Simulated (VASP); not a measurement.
# Cr (I4/mmm) in VASP: a series of runs, part 2 of 2

VASP 6.6.1. The steps go on from the part before.

## Step 3: Single point, PBEsol

Contents of INCAR:

```
PREC = Accurate ; ENCUT = 520
EDIFF = 1E-6 ; ISMEAR = 0
SIGMA = 0.15 ; LREAL = F
LASPH = T ; NELM = 80
ALGO = Fast ; ISIF = 2
LWAVE = F ; LCHARG = F
GGA = PS ; NBANDS = 12
```

Contents of KPOINTS:

```
Automatic mesh
0
Gamma
  26 26 26
```

Contents of POSCAR:

```
Cr
1.0
   -1.4825895190      1.4825895190      1.3639823574
    1.4825895190     -1.4825895190      1.3639823574
    1.4825895190      1.4825895190     -1.3639823574
Cr
1
Direct
    0.0000000000      0.0000000000      0.0000000000
```

Potentials or basis: VASP PAW PBE potentials, release 64 (Cr_pv).

Started as:

```bash
> cat potpaw_PBE.64/Cr_pv/POTCAR > POTCAR
> mpirun -np 1 vasp_std > vasp.out
```

OUTCAR:

```text
PREC = Accurate
   ENCUT = 520
   EDIFF = 1E-6
   ISMEAR = 0
   LREAL = F
   LASPH = T
   NELM = 80
   ISIF = 2
   GGA = PS

 ion  position               nearest neighbor table
   1  0.000  0.000  0.000-

  LATTYP: Found a body centered tetragonal cell.
 ALAT       =     2.9651790380
 C/A-ratio  =     0.9199999999

  Lattice vectors:

 A1 = (  -1.4825895190,   1.4825895190,   1.3639823574)
 A2 = (   1.4825895190,  -1.4825895190,   1.3639823574)
[... 540 lines left out ...]
     12      27.1862      0.00000

 [... further k-points ...]

------------------------ aborting loop because EDIFF is reached ----------------------------------------

  FORCE on cell =-STRESS in cart. coord.  units (eV):
  Direction    XX          YY          ZZ          XY          YZ          ZX
  --------------------------------------------------------------------------------------
  -------------------------------------------------------------------------------------
  Total       -1.9211095     -1.9211095      0.0331350      0.0000000      0.0000000     -0.0000000
  in kB     -256.6564050   -256.6564050      4.4267689      0.0000000      0.0000000     -0.0000000
  external PRESSURE =    -169.6286804 kB  Pullay stress =       0.0000000 kB

 VOLUME and BASIS-vectors are now :
 -----------------------------------------------------------------------------
  energy-cutoff  :      520.00
  volume of cell :       11.99
      direct lattice vectors                 reciprocal lattice vectors
    -1.482589519  1.482589519  1.363982357     0.000000000  0.337247764  0.366573656
     1.482589519 -1.482589519  1.363982357     0.337247764  0.000000000  0.366573656
     1.482589519  1.482589519 -1.363982357     0.337247764  0.337247764  0.000000000

 POSITION                                       TOTAL-FORCE (eV/Angst)
 -----------------------------------------------------------------------------------
      0.00000      0.00000      0.00000         0.000000     -0.000000      0.000000
 -----------------------------------------------------------------------------------
    total drift:                                0.000000     -0.000000      0.000000

  FREE ENERGIE OF THE ION-ELECTRON SYSTEM (eV)
  ---------------------------------------------------
  free  energy   TOTEN  =       -10.1388995369 eV

  energy  without entropy=      -10.1296757321  energy(sigma->0) =      -10.13428763
```

Run time: 1.8 min. Hardware: 1 thread of Intel Xeon Platinum 8488C (Sapphire Rapids), shared host; peak memory 0.28 GiB.

What came out:

```
Free energy            : -10.1389 eV
Pressure               : -17.0 GPa
Band gap on the k mesh : zero (band 6 reaches 12.61 eV, above the bottom of band 7 at 9.51 eV)
```

Caveat: the PAW data sets were made with another functional, which shifts forces and pressure a little; the run has no spin polarisation. Spin polarisation is off, so any magnetic state and its effect on volume and gap are missing.

## Step 4: Single point, PBEsol

Contents of INCAR:

```
SYSTEM = Cr
PREC     = Accurate       ! precision mode
ENCUT    = 520            ! plane-wave cutoff, eV
EDIFF    = 1E-6           ! SCF threshold, eV
ISMEAR   = 0              ! smearing method
SIGMA    = 0.15           ! smearing width, eV
LREAL    = .FALSE.        ! projectors in reciprocal space
LASPH    = .TRUE.         ! aspherical terms in the spheres
NELM     = 100            ! most SCF steps
ALGO     = Fast           ! electronic algorithm
ISIF     = 2              ! what is computed and relaxed
LWAVE    = .FALSE.        ! write WAVECAR
LCHARG   = .FALSE.        ! write CHGCAR
GGA      = PS             ! functional
NBANDS   = 12             ! bands
```

Contents of KPOINTS:

```
regular mesh
0
G
  26 26 26
  0 0 0
```

Contents of POSCAR:

```
Cr
1.0
   -1.3968592230      1.3968592230      1.5365451453
    1.3968592230     -1.3968592230      1.5365451453
    1.3968592230      1.3968592230     -1.5365451453
Cr
1
Direct
    0.0000000000      0.0000000000      0.0000000000
```

Started as:

```bash
> cat potpaw_PBE.64/Cr_pv/POTCAR > POTCAR
> mpirun -np 1 vasp_std > vasp.out
```

Wall time 96 s (1 thread of Intel Xeon Platinum 8488C (Sapphire Rapids), shared host); peak memory 0.29 GiB.

Results (log left out):

- Free energy: -10.1276 eV
- Pressure: -16.7 GPa
- Band gap on the k mesh: zero (band 6 reaches 12.54 eV, above the bottom of band 7 at 9.71 eV)

Stress tensor (GPa, compression positive):
```
 -7.96   0.00   0.00
  0.00  -7.96   0.00
  0.00   0.00 -34.23
```

Levels at points of the mesh, in eV from the Fermi level:
| k point | band 4 | band 5 | band 6 | band 7 | band 8 | band 9 |
| --- | --- | --- | --- | --- | --- | --- |
| (0.00, 0.00, 0.00) | -7.75 | -1.03 | -1.03 | -0.35 | 0.64 | 1.35 |
| (0.50, 0.00, 0.00) | -4.23 | -2.00 | 0.55 | 0.78 | 1.52 | 2.64 |
| (0.50, 0.50, 0.00) | -4.31 | -2.86 | 1.55 | 1.60 | 1.66 | 2.78 |
| (0.50, 0.50, 0.50) | -4.25 | -3.96 | 2.24 | 2.41 | 2.41 | 7.08 |

Caveat: the PAW data sets were made with another functional, which shifts forces and pressure a little; the run has no spin polarisation.

## Step 5: Single point, PBEsol

This run uses another cell than the first one, of the same volume but with other edges.

Contents of INCAR:

```
SYSTEM = Cr
PREC = Accurate
ENCUT = 520
EDIFF = 1E-7
ISMEAR = 0
SIGMA = 0.15
LREAL = .False.
LASPH = .True.
NELM = 80
ALGO = Fast
ISIF = 2
LWAVE = .False.
LCHARG = .True.
GGA = PS
LELF = .True.
LVHAR = .True.
NBANDS = 12
```

Contents of KPOINTS:

```
regular mesh
0
Gamma
  26 26 26
  0 0 0
```

Contents of POSCAR:

```
Cr
1.0
   -1.6646096801      1.6646096801      1.0819962920
    1.6646096801     -1.6646096801      1.0819962920
    1.6646096801      1.6646096801     -1.0819962920
Cr
1
Direct
    0.0000000000      0.0000000000      0.0000000000
```

Started as:

```bash
> cat potpaw_PBE.64/Cr_pv/POTCAR > POTCAR
> mpirun -np 1 vasp_std > vasp.out
```

Run time: 2.3 min. Hardware: 1 thread of Intel Xeon Platinum 8488C (Sapphire Rapids), shared host; peak memory 0.29 GiB.

It converged, with:

| Item | Value |
| --- | --- |
| Free energy | -9.5372 eV |
| Pressure | 0.9 GPa |
| Band gap on the k mesh | zero (band 6 reaches 13.03 eV, above the bottom of band 7 at 9.29 eV) |

Stress tensor (GPa, compression positive):
```
-16.87   0.00   0.00
  0.00 -16.87   0.00
  0.00   0.00  36.34
```

Levels at points of the mesh, in eV from the Fermi level:
| k point | band 3 | band 4 | band 5 | band 6 | band 7 | band 8 | band 9 | band 10 |
| --- | --- | --- | --- | --- | --- | --- | --- | --- |
| (0.00, 0.00, 0.00) | -41.97 | -7.83 | -2.83 | -2.22 | 1.47 | 1.47 | 1.59 | 7.22 |
| (0.50, 0.00, 0.00) | -42.85 | -4.37 | -3.39 | 0.62 | 1.84 | 3.15 | 3.40 | 7.22 |
| (0.50, 0.50, 0.00) | -42.04 | -4.33 | -2.05 | -1.29 | 0.14 | 1.16 | 2.86 | 6.80 |
| (0.50, 0.50, 0.50) | -42.11 | -4.72 | -4.03 | 2.50 | 2.72 | 2.72 | 5.45 | 5.45 |

Caveat: the PAW data sets were made with another functional, which shifts forces and pressure a little; the run has no spin polarisation. Spin polarisation is off, so any magnetic state and its effect on volume and gap are missing.

## Step 6: The runs side by side

```tsv
cell	further INCAR settings	gap on the mesh (eV)	pressure (GPa)
a = 2.538 Å, angles 117.3, 117.3, 94.8°, 1 atom	ALGO = Fast; EDIFF = 1e-06; NBANDS = 12	none	-11.9
a = 2.501 Å, angles 107.3, 107.3, 113.9°, 1 atom	ALGO = Fast; EDIFF = 1e-06; NBANDS = 12	none	-17.0
a = 2.503 Å, angles 112.1, 112.1, 104.2°, 1 atom	ALGO = Fast; EDIFF = 1e-06; NBANDS = 12	none	-16.7
a = 2.591 Å, angles 100.0, 100.0, 130.6°, 1 atom	ALGO = Fast; EDIFF = 1e-07; NBANDS = 12	none	0.9
```

Alike in all rows: task single point; level PBEsol; potentials or basis VASP PAW PBE potentials, release 64 (Cr_pv); no spin polarisation; k mesh 26 × 26 × 26; cutoff (eV) 520; smearing gaussian 0.15 eV.

Caveats: the PAW data sets were made with another functional, which shifts forces and pressure a little; the run has no spin polarisation.

Total energies depend on the potentials used, so only differences within one code and one set of settings carry meaning.
